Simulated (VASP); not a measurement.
MgZn3O4: single point with PBE

Crystal: MgZn3O4.

```
Mg Zn O
1.0
     3.05114    0.00000    0.00000
     0.00000    3.05114    0.00000
     0.00000    0.00000    8.61771
Mg Zn O
1 3 4
Direct
  0.00000 0.00000 0.00000
  0.50000 0.50000 0.24981
  0.00000 0.00000 0.50000
  0.50000 0.50000 0.75019
  0.00000 0.00000 0.24764
  0.50000 0.50000 0.50000
  0.00000 0.00000 0.75236
  0.50000 0.50000 0.00000
```

| Property | Result |
| --- | --- |
| Program | VASP 6.6.1 |
| Task | single point |
| Functional | PBE |
| Potentials or basis | VASP PAW PBE potentials, release 64 (Mg, Zn, O) |
| Cutoff | 520 eV |
| k mesh | 6 × 6 × 2 |
| Occupations | gaussian, width 0.1 eV |
| Spin | no spin polarisation |
| Dipole correction | no |
| Further INCAR settings | ALGO = Normal; EDIFF = 1e-06; NBANDS = 41 |

```
Pressure               : 0.5 GPa
Largest force          : 0.046 eV/Å
Band gap on the k mesh : 1.11 eV (least direct gap 2.26 eV)
```

Forces in eV/Å, atoms in the order of the input:
```
Mg   0.000  0.000  0.000
Zn   0.000  0.000  0.002
Zn   0.000  0.000  0.000
Zn   0.000  0.000 -0.002
O    0.000  0.000 -0.046
O    0.000  0.000  0.000
O    0.000  0.000  0.046
O    0.000  0.000  0.000
```

Levels at points of the mesh, in eV from the valence-band top:
| k point | band 29 | band 30 | band 31 | band 32 | band 33 | band 34 |
| --- | --- | --- | --- | --- | --- | --- |
| (0.00, 0.00, 0.00) | -1.22 | -1.15 | -1.15 | 1.11 | 4.23 | 4.75 |
| (0.50, 0.00, 0.00) | -0.13 | -0.08 | 0.00 | 5.51 | 5.60 | 6.77 |
| (0.50, 0.50, 0.00) | -2.50 | -2.34 | -2.10 | 4.04 | 4.97 | 6.68 |
| (0.00, 0.00, 0.50) | -1.49 | -1.17 | -1.17 | 2.55 | 2.92 | 4.71 |
| (0.50, 0.00, 0.50) | -0.13 | -0.13 | -0.08 | 5.91 | 6.15 | 6.19 |
| (0.50, 0.50, 0.50) | -2.35 | -2.24 | -2.20 | 5.13 | 5.15 | 5.19 |

Run time: 49 s on 1 thread of Intel(R) Xeon(R) 6975P-C (Granite Rapids), with other jobs on the host, peak memory 0.2 GiB.

A k mesh can miss the band edges.
